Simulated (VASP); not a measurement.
# C (Cmme) in VASP: notebook

C is run at these levels: r2SCAN; tasks: single point.

Everything below comes from runs of VASP 6.6.1. Logs are shortened: lines on timing, memory, paths and dates and some standing lists are left out, and cuts for length are marked.

## (1) The cell of the first run

Symmetry: Cmme, No. 67, orthorhombic system. The conventional cell has a = 2.456 Å, b = 4.254 Å, c = 7.173 Å, α = 90.00°, β = 90.00°, γ = 90.00°. C (site symmetry m) has 3 C at 1.42 Å within 1.9 Å.

## (2) Single point, r2SCAN

File POSCAR:

```
C
1.0
    1.2280479700     -2.1270618200      0.0000000000
    1.2280479700      2.1270618200      0.0000000000
    0.0000000000      0.0000000000      7.1732677600
C
4
Direct
    0.5833794600      0.4166205400      0.7531376000
    0.0833794600      0.9166205400      0.2468624000
    0.4166205400      0.5833794600      0.2468624000
    0.9166205400      0.0833794600      0.7531376000
```

File INCAR.step1:

```
SYSTEM = C
ALGO     = Normal         ! electronic algorithm
EDIFF    = 1E-5           ! SCF threshold, eV
ENCUT    = 660            ! plane-wave cutoff, eV
GGA      = PE             ! functional
GGA_COMPAT= .FALSE.      
ISMEAR   = 0              ! smearing method
LASPH    = .TRUE.         ! aspherical terms in the spheres
LCHARG   = .FALSE.        ! write CHGCAR
LREAL    = .FALSE.        ! projectors in reciprocal space
LWAVE    = .TRUE.         ! write WAVECAR
NBANDS   = 16             ! bands
NELM     = 120            ! most SCF steps
PREC     = Accurate       ! precision mode
SIGMA    = 0.1            ! smearing width, eV
```

File INCAR.step2:

```
SYSTEM = C
ALGO     = Normal         ! electronic algorithm
EDIFF    = 1E-6           ! SCF threshold, eV
ENCUT    = 660            ! plane-wave cutoff, eV
GGA_COMPAT= .FALSE.      
ISIF     = 2              ! what is computed and relaxed
ISMEAR   = 0              ! smearing method
ISTART   = 1            
LASPH    = .TRUE.         ! aspherical terms in the spheres
LCHARG   = .FALSE.        ! write CHGCAR
LMIXTAU  = .TRUE.       
LREAL    = .FALSE.        ! projectors in reciprocal space
LWAVE    = .FALSE.        ! write WAVECAR
METAGGA  = R2SCAN         ! meta-GGA
NBANDS   = 16             ! bands
NELM     = 120            ! most SCF steps
PREC     = Accurate       ! precision mode
SIGMA    = 0.1            ! smearing width, eV
```

File KPOINTS:

```
k-points
0
G
  9 9 4
  0 0 0
```

Potentials or basis: VASP PAW PBE potentials, release 64 (C).

Run with:

```bash
> cat potpaw_PBE.64/C/POTCAR > POTCAR
> cp INCAR.step1 INCAR
> mpirun -np 1 vasp_std > vasp.out
> cp INCAR.step2 INCAR
> mpirun -np 1 vasp_std > vasp.out
```

OUTCAR:

```text
SYSTEM = C
   EDIFF = 1E-6
   ENCUT = 660
   ISIF = 2
   ISMEAR = 0
   ISTART = 1
   LASPH = .TRUE.
   LREAL = .FALSE.
   METAGGA = R2SCAN
   NELM = 120
   PREC = Accurate

 ion  position               nearest neighbor table
   1  0.583  0.417  0.753-   4 1.42   4 1.42   4 1.42
   2  0.083  0.917  0.247-   3 1.42   3 1.42   3 1.42
   3  0.417  0.583  0.247-   2 1.42   2 1.42   2 1.42
   4  0.917  0.083  0.753-   1 1.42   1 1.42   1 1.42

  LATTYP: Found a hexagonal cell.
 ALAT       =     2.4561135566
 C/A-ratio  =     2.9205765918

  Lattice vectors:

 A1 = (   1.2280479700,  -2.1270618200,   0.0000000000)
 A2 = (   1.2280479700,   2.1270618200,   0.0000000000)
 A3 = (   0.0000000000,   0.0000000000,   7.1732677600)

Analysis of symmetry for initial positions (statically):
=====================================================================
 Subroutine PRICEL returns:
 Original cell was already a primitive cell.

 Routine SETGRP: Setting up the symmetry group for a
 hexagonal supercell.

 Subroutine GETGRP returns: Found  8 space group operations
 (whereof  4 operations were pure point group operations)
 out of a pool of 24 trial point group operations.

The static configuration has the point symmetry C_2h.
 The point group associated with its full space group is D_2h.

Analysis of symmetry for dynamics (positions and initial velocities):
=====================================================================
 Subroutine PRICEL returns:
 Original cell was already a primitive cell.

 Routine SETGRP: Setting up the symmetry group for a
 hexagonal supercell.

 Subroutine GETGRP returns: Found  8 space group operations
 (whereof  4 operations were pure point group operations)
 out of a pool of 24 trial point group operations.

The dynamic configuration has the point symmetry C_2h.
 The point group associated with its full space group is D_2h.

 Subroutine INISYM returns: Found  8 space group operations
 (whereof  4 operations are pure point group operations),
 and found     1 'primitive' translations

----------------------------------------------------------------------------------------

                                     Primitive cell

  volume of cell :      37.4751

  direct lattice vectors                    reciprocal lattice vectors
     1.228047970 -2.127061820  0.000000000     0.407150219 -0.235066041  0.000000000
     1.228047970  2.127061820  0.000000000     0.407150219  0.235066041  0.000000000
     0.000000000  0.000000000  7.173267760     0.000000000  0.000000000  0.139406479

  length of vectors
     2.456113557  2.456113557  7.173267760     0.470135453  0.470135453  0.139406479

  position of ions in fractional coordinates (direct lattice)
     0.583379460  0.416620540  0.753137600
     0.083379460  0.916620540  0.246862400
     0.416620540  0.583379460  0.246862400
     0.916620540  0.083379460  0.753137600

  ion indices of the primitive-cell ions
   primitive index   ion index
                 1           1
                 2           2
                 3           3
                 4           4

----------------------------------------------------------------------------------------

 KPOINTS: k-points

Automatic generation of k-mesh.
 Grid dimensions read from file:
 generate k-points for:    9    9    4

 Generating k-lattice:

  Cartesian coordinates                     Fractional coordinates (reciprocal lattice)
     0.045238913 -0.026118449  0.000000000     0.111111111  0.000000000  0.000000000
     0.045238913  0.026118449  0.000000000     0.000000000  0.111111111  0.000000000
     0.000000000  0.000000000  0.034851620     0.000000000  0.000000000  0.250000000

  Length of vectors
     0.052237273  0.052237273  0.034851620

  Shift w.r.t. Gamma in fractional coordinates (k-lattice)
     0.000000000  0.000000000  0.000000000

 Subroutine IBZKPT returns following result:
 ===========================================

 Found     75 irreducible k-points:

 Following reciprocal coordinates:
            Coordinates               Weight
  0.000000  0.000000  0.000000      1.000000
  0.111111  0.000000  0.000000      4.000000
 -0.111111  0.111111  0.000000      2.000000
  0.222222  0.000000  0.000000      4.000000
 -0.222222  0.222222  0.000000      2.000000
  0.333333  0.000000  0.000000      4.000000
[... 16 lines left out ...]
 -0.222222 -0.444444  0.000000      4.000000
  0.444444  0.333333  0.000000      4.000000
 [... further k-points ...]
   k-points           NKPTS =     75   k-points in BZ     NKDIM =     75   number of bands    NBANDS=     16
   number of dos      NEDOS =    301   number of ions     NIONS =      4
   total plane-waves  NPLWV =  34560
   dimension x,y,z NGX =    24 NGY =   24 NGZ =   60
   dimension x,y,z NGXF=    48 NGYF=   48 NGZF=  120
   ions per type =               4
   NGX,Y,Z   is equivalent  to a cutoff of  16.24, 16.24, 13.91 a.u.
   NGXF,Y,Z  is equivalent  to a cutoff of  32.49, 32.49, 27.81 a.u.
 SYSTEM =  C
   PREC   = accura    normal or accurate (medium, high low for compatibility)
   ISTART =      1    job   : 0-new  1-cont  2-samecut
   ICHARG =      0    charge: 1-file 2-atom 10-const
   ISPIN  =      1    spin polarized calculation?
   LNONCOLLINEAR =      F non collinear calculations
   LSORBIT =      F    spin-orbit coupling
   LASPH  =      T    aspherical Exc in radial PAW
   ENCUT  =  660.0 eV  48.51 Ry    6.96 a.u.   5.14  5.14 15.03*2*pi/ulx,y,z
   NELM   =    120;   NELMIN=  2; NELMDL=  0     # of ELM steps
   EDIFF  = 0.1E-05   stopping-criterion for ELM
   LREAL  =      F    real-space projection
   EDIFFG = 0.1E-04   stopping-criterion for IOM
   NSW    =      0    number of steps for IOM
   IBRION =     -1    ionic relax: 0-MD 1-quasi-New 2-CG
   NFREE  =      0    steps in history (QN), initial steepest desc. (CG)
   ISIF   =      2    stress and relaxation
   ISYM   =      2    0-nonsym 1-usesym 2-fastsym
   POTIM  = 0.5000    time-step for ionic-motion
   TEBEG  =    0.0;   TEEND  =   0.0 temperature during run
   PSTRESS=    0.0 pullay stress
   NELECT =      16.0000    total number of electrons
   NUPDOWN=      -1.0000    fix difference up-down
   EMIN   =  10.00;   EMAX   =-10.00  energy-range for DOS
   EFERMI =   0.00;   METHOD = LEGACY
   ISMEAR =     0;   SIGMA  =   0.10  broadening in eV -4-tet -1-fermi 0-gaus
   EFERMI_NEDOS =   21; number of points for ismear=-14 and -15
   IALGO  =     38    algorithm
   IMIX   =      4    mixing-type and parameters
     AMIX     =   0.40;   BMIX     =  1.00
     AMIX_MAG =   1.60;   BMIX_MAG =  1.00
  volume/ion in A,a.u.               =       9.37        63.22
  Fermi-wavevector in a.u.,A,eV,Ry     =   1.232728  2.329519 20.675669  1.519619
  Thomas-Fermi vector in A             =   2.367487
   LORBIT       =      0    0 simple, 1 ext, 2 COOP (PROOUT), +10 PAW based schemes
   METAGGA = R2SCAN    functional components
   LHFCALC =     F    Hartree Fock is set to
   AEXX    =    0.0000 exact exchange contribution
   IVDW    =     0    specifies the selected vdW correction
   LEPSILON=     F    determine dielectric tensor
   LRPA    =     F    only Hartree local field effects (RPA)
 non-spin polarized calculation
 Gauss-broadening in eV      SIGMA  =   0.10
  energy-cutoff  :      660.00
  volume of cell :       37.48
 maximum number of plane-waves:      1458
 NGX is ok and might be reduce to    24

 number of electron      16.0000000 magnetization

 Free energy of the ion-electron system (eV)
  ---------------------------------------------------
  ext. energy  EPLUGINS =         0.00000000
  ---------------------------------------------------
  free energy    TOTEN  =       -39.75588225 eV

  energy without entropy =      -39.75412802  energy(sigma->0) =      -39.75500514

 E-fermi :   4.1142     XC(G=0): -10.6642

 val. band max:        4.1009948837   @ k =   0.3333   0.3333   0.5000
 cond. band min:       4.1260311783   @ k =   0.3333   0.3333   0.5000
 fundamental gap:      0.0250362946
 Fermi energy:         4.1141666865

 k-point     1 :       0.0000    0.0000    0.0000
  band No.  band energies     occupation
      1     -16.8128      2.00000
      2     -16.6390      2.00000
      3      -4.6817      2.00000
      4      -3.2600      2.00000
      5       0.8915      2.00000
      6       0.8975      2.00000
[... 8 lines left out ...]
     15      16.5865      0.00000
     16      16.6769      0.00000

 k-point     2 :       0.1111    0.0000    0.0000
  band No.  band energies     occupation
      1     -16.5012      2.00000
      2     -16.3307      2.00000
      3      -4.3051      2.00000
      4      -2.9000      2.00000
      5      -0.3147      2.00000
      6      -0.2898      2.00000
[... 8 lines left out ...]
     15      15.4327      0.00000
     16      15.6293      0.00000

 k-point     3 :      -0.1111    0.1111    0.0000
  band No.  band energies     occupation
      1     -16.5013      2.00000
      2     -16.3307      2.00000
      3      -4.3056      2.00000
      4      -2.8992      2.00000
      5      -0.3200      2.00000
      6      -0.3005      2.00000
[... 8 lines left out ...]
     15      15.5253      0.00000
     16      15.5376      0.00000

 k-point     4 :       0.2222    0.0000    0.0000
  band No.  band energies     occupation
      1     -15.5735      2.00000
      2     -15.4123      2.00000
      3      -3.1914      2.00000
      4      -3.0671      2.00000
      5      -3.0172      2.00000
      6      -1.8428      2.00000
[... 8 lines left out ...]
     15      17.3364      0.00000
     16      17.3366      0.00000
[... 324 lines left out ...]
 k-point    22 :       0.3333    0.2222    0.0000
  band No.  band energies     occupation
      1     -11.1938      2.00000
      2     -11.0872      2.00000
      3      -8.5315      2.00000
      4      -8.4399      2.00000
      5      -5.6347      2.00000
      6      -5.5739      2.00000
[... 8 lines left out ...]
     15      16.5893      0.00000
     16      17.4084      0.00000

 k-point    23 :      -0.2222   -0.4444    0.0000
  band No.  band energies     occupation
      1     -11.1950      2.00000
      2     -11.0856      2.00000
      3      -8.5210      2.00000
      4      -8.4537      2.00000
      5      -5.6283      2.00000
      6      -5.5771      2.00000
[... 8 lines left out ...]
     15      17.2424      0.00000
     16      17.4012      0.00000

 k-point    24 :       0.4444    0.3333    0.0000
  band No.  band energies     occupation
      1     -11.1994      2.00000
      2     -11.0796      2.00000
      3      -8.5269      2.00000
      4      -8.4552      2.00000
      5      -5.6248      2.00000
      6      -5.5741      2.00000
[... 8 lines left out ...]
     15      17.4125      0.00000
     16      17.4302      0.00000

 [... further k-points ...]
[... 5 lines left out ...]
  --------------------------------------------------------------------------------------
  -------------------------------------------------------------------------------------
  Total        0.1337314      0.0429247     -0.2168508      0.0000000      0.0000000      0.0000000
  in kB        5.7174400      1.8351675     -9.2710526      0.0000000      0.0000000      0.0000000
  external PRESSURE =      -0.5728150 kB  Pullay stress =       0.0000000 kB

 VOLUME and BASIS-vectors are now :
 -----------------------------------------------------------------------------
  energy-cutoff  :      660.00
  volume of cell :       37.48
      direct lattice vectors                 reciprocal lattice vectors
     1.228047970 -2.127061820  0.000000000     0.407150219 -0.235066041  0.000000000
     1.228047970  2.127061820  0.000000000     0.407150219  0.235066041  0.000000000
     0.000000000  0.000000000  7.173267760     0.000000000  0.000000000  0.139406479

 POSITION                                       TOTAL-FORCE (eV/Angst)
 -----------------------------------------------------------------------------------
      1.22805     -0.35471      5.40246         0.000000      0.020875     -0.003952
      1.22805      1.77236      1.77081         0.000000      0.020875      0.003952
      1.22805      0.35471      1.77081         0.000000     -0.020875      0.003952
      1.22805     -1.77236      5.40246         0.000000     -0.020875     -0.003952
 -----------------------------------------------------------------------------------
    total drift:                                0.000000     -0.000000      0.000000

  FREE ENERGIE OF THE ION-ELECTRON SYSTEM (eV)
  ---------------------------------------------------
  free  energy   TOTEN  =       -39.7558822526 eV

  energy  without entropy=      -39.7541280194  energy(sigma->0) =      -39.75500514
```

It took 5.6 min on 1 thread of Oxide Virtual Turin-like, shared host; peak memory 0.17 GiB.

Results:

```yaml
Free_energy: -39.7559 eV
Pressure: -0.1 GPa
Largest_force: 0.021 eV/Å
```

Forces in eV/Å, atoms in the order of the input:
```
C    0.000  0.021 -0.004
C    0.000  0.021  0.004
C    0.000 -0.021  0.004
C    0.000 -0.021 -0.004
```

Caveat: the PAW data sets were made with another functional, which shifts forces and pressure a little.

## (3) Single point, r2SCAN

This run uses another cell than the first one, of 9.30 Å³/atom.

File POSCAR:

```
C
1.0
    1.2280316685     -2.1263681158      0.0000000000
    1.2280316685      2.1263681158      0.0000000000
    0.0000000000      0.0000000000      7.1203085924
C
4
Direct
    0.5833249857      0.4166750143      0.7499387642
    0.0833249857      0.9166750143      0.2500612358
    0.4166750143      0.5833249857      0.2500612358
    0.9166750143      0.0833249857      0.7499387642
```

File INCAR.step1:

```
ALGO = Normal ; EDIFF = 1E-5
ENCUT = 660 ; GGA = PE
GGA_COMPAT = F ; ISMEAR = 0
LASPH = T ; LCHARG = F
LREAL = F ; LWAVE = T
NBANDS = 16 ; NELM = 120
PREC = Accurate ; SIGMA = 0.1
```

File INCAR.step2:

```
ALGO = Normal ; EDIFF = 1E-6
ENCUT = 660 ; GGA_COMPAT = F
ISIF = 2 ; ISMEAR = 0
ISTART = 1 ; LASPH = T
LCHARG = T ; LELF = T
LMIXTAU = T ; LREAL = F
LVHAR = T ; LWAVE = F
METAGGA = R2SCAN ; NBANDS = 16
NELM = 120 ; PREC = Accurate
SIGMA = 0.1
```

File KPOINTS:

```
k-points
0
Gamma
  21 21 6
```

Potentials or basis: VASP PAW PBE potentials, release 64 (C).

Run with:

```bash
> cat potpaw_PBE.64/C/POTCAR > POTCAR
> cp INCAR.step1 INCAR
> mpirun -np 1 vasp_std > vasp.out
> cp INCAR.step2 INCAR
> mpirun -np 1 vasp_std > vasp.out
```

It took 36 min on 1 thread of Oxide Virtual Turin-like, shared host; peak memory 0.37 GiB.

It converged, with:

```yaml
Free_energy: -39.7757 eV
Pressure: 0.1 GPa
Band_gap_on_the_k_mesh: zero (filled and empty bands touch)
```

Stress tensor (GPa, compression positive):
```
 0.37  0.00  0.00
 0.00  0.37  0.00
 0.00  0.00 -0.51
```

Levels at points of the mesh, in eV from the Fermi level:
```
           k point  band 5  band 6  band 7  band 8  band 9  band 10  band 11  band 12
(0.00, 0.00, 0.00)   -3.22   -3.21   -3.21   -3.20    3.94     8.70     8.73     8.75
(0.00, 0.00, 0.50)   -3.21   -3.21   -3.21   -3.21    6.26     6.26     8.73     8.73
```

Caveat: the PAW data sets were made with another functional, which shifts forces and pressure a little.

The gap in the log of VASP goes by the Fermi energy; the results here count the filled bands.